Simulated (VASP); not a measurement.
# ZrSiRu4 (F-43m) in VASP: single point with PBE

Aim: the single point of ZrSiRu4 with PBE.

All numbers are computed with VASP 6.6.1; they aren't measurements. Logs are shortened: lines on timing, memory, paths and dates and some standing lists are left out, and cuts for length are marked.

### Step 1. The cell of the first run

Symmetry: F-43m, No. 216, cubic system. Conventional cell: a = 7.222 Å, b = 7.222 Å, c = 7.222 Å, α = 90.00°, β = 90.00°, γ = 90.00°. Within 3.9 Å of Zr (site symmetry -43m) lie 12 Ru at 3.00 Å and 4 Si at 3.13 Å. Si (site symmetry -43m) has 12 Ru at 2.99 Å and 4 Zr at 3.13 Å within 3.9 Å. Ru (site symmetry 3m) has 6 Ru at 2.52 to 2.58 Å and 3 Si at 2.99 Å and 3 Zr at 3.00 Å within 3.3 Å.

The cell was generated, and may not be a known phase.

### Step 2. Single point, PBE, collinear spin, ferromagnetic start

Input file INCAR:

```
PREC     = Accurate       # precision mode
ENCUT    = 500            # plane-wave cutoff, eV
EDIFF    = 1E-6           # SCF threshold, eV
ISMEAR   = 0              # smearing method
SIGMA    = 0.1            # smearing width, eV
LREAL    = False          # projectors in reciprocal space
LASPH    = True           # aspherical terms in the spheres
NELM     = 200            # most SCF steps
ALGO     = Normal         # electronic algorithm
ISIF     = 2              # what is computed and relaxed
LWAVE    = False          # write WAVECAR
LCHARG   = False          # write CHGCAR
ISPIN    = 2              # spin polarisation
MAGMOM   = 1 0 1 1 1 1    # initial moments
LORBIT   = 11             # projections on sites
LMAXMIX  = 4              # l up to which the mixer works
GGA      = PE             # functional
NBANDS   = 49             # bands
GGA_COMPAT= False
```

Input file KPOINTS:

```
Automatic mesh
0
Gamma
  4 4 4
```

Input file POSCAR:

```
ZrSiRu4
1.0
    0.0000000000      3.6110296105      3.6110296105
    3.6110296105      0.0000000000      3.6110296105
    3.6110296105      3.6110296105      0.0000000000
Zr Si Ru
1 1 4
Direct
    0.5000000000      0.5000000000      0.5000000000
    0.7500000000      0.7500000000      0.7500000000
    0.1235493806      0.1235493806      0.6293518581
    0.6293518581      0.1235493806      0.1235493806
    0.1235493806      0.1235493806      0.1235493806
    0.1235493806      0.6293518581      0.1235493806
```

Potentials or basis: VASP PAW PBE potentials, release 64 (Zr_sv, Si, Ru_pv).

Launch:

```sh
$ cat potpaw_PBE.64/Zr_sv/POTCAR potpaw_PBE.64/Si/POTCAR potpaw_PBE.64/Ru_pv/POTCAR > POTCAR
$ mpirun -np 1 vasp_std > vasp.out
```

OUTCAR:

```text
PREC = Accurate
   ENCUT = 500
   EDIFF = 1E-6
   ISMEAR = 0
   LREAL = False
   LASPH = True
   NELM = 200
   ISIF = 2
   ISPIN = 2
   LORBIT = 11
   GGA = PE

 ion  position               nearest neighbor table
   1  0.500  0.500  0.500-   6 3.00   4 3.00   3 3.00   3 3.00   4 3.00   6 3.00   5 3.00   5 3.00
                             5 3.00   3 3.00   4 3.00   6 3.00   2 3.13   2 3.13   2 3.13   2 3.13
   2  0.750  0.750  0.750-   3 2.99   4 2.99   6 2.99   5 2.99   5 2.99   5 2.99   3 2.99   4 2.99
                             4 2.99   3 2.99   6 2.99   6 2.99   1 3.13   1 3.13   1 3.13   1 3.13
   3  0.124  0.124  0.629-   4 2.52   5 2.52   6 2.52   6 2.58   4 2.58   5 2.58   2 2.99   2 2.99
                             2 2.99   1 3.00   1 3.00   1 3.00
   4  0.629  0.124  0.124-   3 2.52   5 2.52   6 2.52   6 2.58   3 2.58   5 2.58   2 2.99   2 2.99
                             2 2.99   1 3.00   1 3.00   1 3.00
   5  0.124  0.124  0.124-   3 2.52   4 2.52   6 2.52   4 2.58   6 2.58   3 2.58   2 2.99   2 2.99
                             2 2.99   1 3.00   1 3.00   1 3.00
   6  0.124  0.629  0.124-   3 2.52   4 2.52   5 2.52   4 2.58   3 2.58   5 2.58   2 2.99   2 2.99
                             2 2.99   1 3.00   1 3.00   1 3.00

  LATTYP: Found a face centered cubic cell.
 ALAT       =     7.2220592210

  Lattice vectors:

 A1 = (   0.0000000000,   3.6110296105,   3.6110296105)
 A2 = (   3.6110296105,   0.0000000000,   3.6110296105)
 A3 = (   3.6110296105,   3.6110296105,   0.0000000000)

Analysis of symmetry for initial positions (statically):
=====================================================================
 Subroutine PRICEL returns:
 Original cell was already a primitive cell.

 Routine SETGRP: Setting up the symmetry group for a
 face centered cubic supercell.

 Subroutine GETGRP returns: Found 24 space group operations
 (whereof 24 operations were pure point group operations)
 out of a pool of 48 trial point group operations.

The static configuration has the point symmetry T_d .

Analysis of symmetry for dynamics (positions and initial velocities):
=====================================================================
 Subroutine PRICEL returns:
 Original cell was already a primitive cell.

 Routine SETGRP: Setting up the symmetry group for a
 face centered cubic supercell.

 Subroutine GETGRP returns: Found 24 space group operations
 (whereof 24 operations were pure point group operations)
 out of a pool of 48 trial point group operations.

The dynamic configuration has the point symmetry T_d .

Analysis of structural, dynamic, and magnetic symmetry:
=====================================================================
 Subroutine PRICEL returns:
 Original cell was already a primitive cell.

 Routine SETGRP: Setting up the symmetry group for a
 face centered cubic supercell.

 Subroutine GETGRP returns: Found 24 space group operations
 (whereof 24 operations were pure point group operations)
 out of a pool of 48 trial point group operations.

The overall configuration has the point symmetry T_d .

 Subroutine INISYM returns: Found 24 space group operations
 (whereof 24 operations are pure point group operations),
 and found     1 'primitive' translations

----------------------------------------------------------------------------------------

                                     Primitive cell

  volume of cell :      94.1723

  direct lattice vectors                    reciprocal lattice vectors
     0.000000000  3.611029611  3.611029611    -0.138464664  0.138464664  0.138464664
     3.611029611  0.000000000  3.611029611     0.138464664 -0.138464664  0.138464664
     3.611029611  3.611029611  0.000000000     0.138464664  0.138464664 -0.138464664

  length of vectors
     5.106767049  5.106767049  5.106767049     0.239827832  0.239827832  0.239827832

  position of ions in fractional coordinates (direct lattice)
     0.500000000  0.500000000  0.500000000
     0.750000000  0.750000000  0.750000000
     0.123549381  0.123549381  0.629351858
     0.629351858  0.123549381  0.123549381
     0.123549381  0.123549381  0.123549381
     0.123549381  0.629351858  0.123549381

  ion indices of the primitive-cell ions
   primitive index   ion index
                 1           1
                 2           2
                 3           3
                 4           4
                 5           5
                 6           6

----------------------------------------------------------------------------------------

 KPOINTS: Automatic mesh

Automatic generation of k-mesh.
 Grid dimensions read from file:
 generate k-points for:    4    4    4

 Generating k-lattice:

  Cartesian coordinates                     Fractional coordinates (reciprocal lattice)
    -0.034616166  0.034616166  0.034616166     0.250000000  0.000000000  0.000000000
     0.034616166 -0.034616166  0.034616166     0.000000000  0.250000000  0.000000000
     0.034616166  0.034616166 -0.034616166     0.000000000  0.000000000  0.250000000

  Length of vectors
     0.059956958  0.059956958  0.059956958

  Shift w.r.t. Gamma in fractional coordinates (k-lattice)
     0.000000000  0.000000000  0.000000000

 Subroutine IBZKPT returns following result:
 ===========================================

 Found      8 irreducible k-points:

 Following reciprocal coordinates:
            Coordinates               Weight
  0.000000  0.000000  0.000000      1.000000
  0.250000  0.000000  0.000000      8.000000
  0.500000  0.000000  0.000000      4.000000
  0.250000  0.250000  0.000000      6.000000
  0.500000  0.250000  0.000000     24.000000
 -0.250000  0.250000  0.000000     12.000000
  0.500000  0.500000  0.000000      3.000000
 -0.250000  0.500000  0.250000      6.000000
   k-points           NKPTS =      8   k-points in BZ     NKDIM =      8   number of bands    NBANDS=     49
   number of dos      NEDOS =    301   number of ions     NIONS =      6
   total plane-waves  NPLWV =  64000
   dimension x,y,z NGX =    40 NGY =   40 NGZ =   40
   dimension x,y,z NGXF=    80 NGYF=   80 NGZF=   80
   ions per type =               1   1   4
   NGX,Y,Z   is equivalent  to a cutoff of  13.02, 13.02, 13.02 a.u.
   NGXF,Y,Z  is equivalent  to a cutoff of  26.04, 26.04, 26.04 a.u.
 SYSTEM =  unknown system
   PREC   = accura    normal or accurate (medium, high low for compatibility)
   ISTART =      0    job   : 0-new  1-cont  2-samecut
   ICHARG =      2    charge: 1-file 2-atom 10-const
   ISPIN  =      2    spin polarized calculation?
   LNONCOLLINEAR =      F non collinear calculations
   LSORBIT =      F    spin-orbit coupling
   LASPH  =      T    aspherical Exc in radial PAW
   ENCUT  =  500.0 eV  36.75 Ry    6.06 a.u.   9.31  9.31  9.31*2*pi/ulx,y,z
   NELM   =    200;   NELMIN=  2; NELMDL= -5     # of ELM steps
   EDIFF  = 0.1E-05   stopping-criterion for ELM
   LREAL  =      F    real-space projection
   EDIFFG = 0.1E-04   stopping-criterion for IOM
   NSW    =      0    number of steps for IOM
   IBRION =     -1    ionic relax: 0-MD 1-quasi-New 2-CG
   NFREE  =      0    steps in history (QN), initial steepest desc. (CG)
   ISIF   =      2    stress and relaxation
   ISYM   =      2    0-nonsym 1-usesym 2-fastsym
   POTIM  = 0.5000    time-step for ionic-motion
   TEBEG  =    0.0;   TEEND  =   0.0 temperature during run
   PSTRESS=    0.0 pullay stress
   NELECT =      72.0000    total number of electrons
   NUPDOWN=      -1.0000    fix difference up-down
   EMIN   =  10.00;   EMAX   =-10.00  energy-range for DOS
   EFERMI =   0.00;   METHOD = LEGACY
   ISMEAR =     0;   SIGMA  =   0.10  broadening in eV -4-tet -1-fermi 0-gaus
   EFERMI_NEDOS =   21; number of points for ismear=-14 and -15
   IALGO  =     38    algorithm
   IMIX   =      4    mixing-type and parameters
     AMIX     =   0.40;   BMIX     =  1.00
     AMIX_MAG =   1.60;   BMIX_MAG =  1.00
  volume/ion in A,a.u.               =      15.70       105.92
  Fermi-wavevector in a.u.,A,eV,Ry     =   1.496964  2.828851 30.489302  2.240900
  Thomas-Fermi vector in A             =   2.608913
   LORBIT       =     11    0 simple, 1 ext, 2 COOP (PROOUT), +10 PAW based schemes
   GGA     = PE    functional components
   LHFCALC =     F    Hartree Fock is set to
   AEXX    =    0.0000 exact exchange contribution
   IVDW    =     0    specifies the selected vdW correction
   LEPSILON=     F    determine dielectric tensor
   LRPA    =     F    only Hartree local field effects (RPA)
 spin polarized calculation
 Gauss-broadening in eV      SIGMA  =   0.10
  energy-cutoff  :      500.00
  volume of cell :       94.17
 maximum number of plane-waves:      2421
 NGX is ok and might be reduce to    40

 number of electron      72.0000006 magnetization       0.0016840

 Free energy of the ion-electron system (eV)
  ---------------------------------------------------
  ext. energy  EPLUGINS =         0.00000000
  ---------------------------------------------------
  free energy    TOTEN  =       -50.58489193 eV

  energy without entropy =      -50.55585653  energy(sigma->0) =      -50.57037423

 E-fermi :  11.1304     XC(G=0): -12.7466

 val. band max:       11.0669936995   @ k =   0.0000   0.0000   0.0000
 cond. band min:      11.1905772814   @ k =   0.5000   0.2500   0.0000
 fundamental gap:      0.1235835819
 Fermi energy:        11.1303845328

 spin component 1

 k-point     1 :       0.0000    0.0000    0.0000
  band No.  band energies     occupation
      1     -37.7402      1.00000
      2     -32.7652      1.00000
      3     -31.9802      1.00000
      4     -31.9802      1.00000
      5     -31.9802      1.00000
      6     -31.7090      1.00000
[... 40 lines left out ...]
     47      15.4438      0.00000
     48      16.3446      0.00000
[... 355 lines left out ...]
     47      16.5049      0.00000
     48      16.6486      0.00000
 Fermi energy:        11.1303845328

 spin component 2

 k-point     1 :       0.0000    0.0000    0.0000
  band No.  band energies     occupation
      1     -37.7403      1.00000
      2     -32.7648      1.00000
      3     -31.9798      1.00000
      4     -31.9798      1.00000
      5     -31.9798      1.00000
      6     -31.7086      1.00000
[... 40 lines left out ...]
     47      15.4437      0.00000
     48      16.3446      0.00000
[... 355 lines left out ...]
     47      16.5049      0.00000
     48      16.6485      0.00000
 [bands above 48 left out]

------------------------ aborting loop because EDIFF is reached ----------------------------------------

  FORCE on cell =-STRESS in cart. coord.  units (eV):
  Direction    XX          YY          ZZ          XY          YZ          ZX
  --------------------------------------------------------------------------------------
  -------------------------------------------------------------------------------------
  Total        0.0907293      0.0907293      0.0907293      0.0000000     -0.0000000      0.0000000
  in kB        1.5436009      1.5436009      1.5436009      0.0000000     -0.0000000      0.0000000
  external PRESSURE =       1.5436009 kB  Pullay stress =       0.0000000 kB

 VOLUME and BASIS-vectors are now :
 -----------------------------------------------------------------------------
  energy-cutoff  :      500.00
  volume of cell :       94.17
      direct lattice vectors                 reciprocal lattice vectors
     0.000000000  3.611029611  3.611029611    -0.138464664  0.138464664  0.138464664
     3.611029611  0.000000000  3.611029611     0.138464664 -0.138464664  0.138464664
     3.611029611  3.611029611  0.000000000     0.138464664  0.138464664 -0.138464664

 POSITION                                       TOTAL-FORCE (eV/Angst)
 -----------------------------------------------------------------------------------
      3.61103      3.61103      3.61103         0.000000      0.000000      0.000000
      5.41654      5.41654      5.41654         0.000000      0.000000      0.000000
      2.71875      2.71875      0.89228        -0.056007     -0.056007      0.056007
      0.89228      2.71875      2.71875         0.056007     -0.056007     -0.056007
      0.89228      0.89228      0.89228         0.056007      0.056007      0.056007
      2.71875      0.89228      2.71875        -0.056007      0.056007     -0.056007
 -----------------------------------------------------------------------------------
    total drift:                                0.000001      0.000001      0.000001

  FREE ENERGIE OF THE ION-ELECTRON SYSTEM (eV)
  ---------------------------------------------------
  free  energy   TOTEN  =       -50.5848919270 eV

  energy  without entropy=      -50.5558565282  energy(sigma->0) =      -50.57037423

 total charge

# of ion       s       p       d       tot
------------------------------------------
    1        2.172   5.990   1.566   9.728
    2        0.759   0.667   0.000   1.426
    3        0.401   6.269   6.075  12.746
    4        0.401   6.269   6.075  12.746
    5        0.401   6.269   6.075  12.746
    6        0.401   6.269   6.075  12.746
--------------------------------------------------
tot          4.535  31.734  25.868  62.137

 magnetization (x)

# of ion       s       p       d       tot
------------------------------------------
    1       -0.000  -0.000  -0.000  -0.000
    2        0.000  -0.000   0.000  -0.000
    3        0.000  -0.000   0.000   0.000
    4        0.000  -0.000   0.000   0.000
    5        0.000  -0.000   0.000   0.000
    6        0.000  -0.000   0.000   0.000
--------------------------------------------------
tot         -0.000  -0.000   0.001   0.001
```

Wall time 2.1 min (1 thread of Intel Xeon (Emerald Rapids), shared host); peak memory 0.31 GiB.

Results:

```
Free energy                                           : -50.5849 eV
Pressure                                              : 0.2 GPa
Largest force                                         : 0.097 eV/Å
Band gap on the k mesh                                : zero (filled and empty bands overlap)
Net moment                                            : 0.00 μB per cell
Valence electrons inside the program's atomic spheres : Zr 9.73; Si 1.43; Ru 12.75
```

Forces on the atoms (eV/Å):
```
Zr   0.000  0.000  0.000
Si   0.000  0.000  0.000
Ru  -0.056 -0.056  0.056
Ru   0.056 -0.056 -0.056
Ru   0.056  0.056  0.056
Ru  -0.056  0.056 -0.056
```

Caveat: the k points lie up to 0.38 Å⁻¹ apart.

The gap in the log of VASP goes by the Fermi energy; the results here count the filled bands.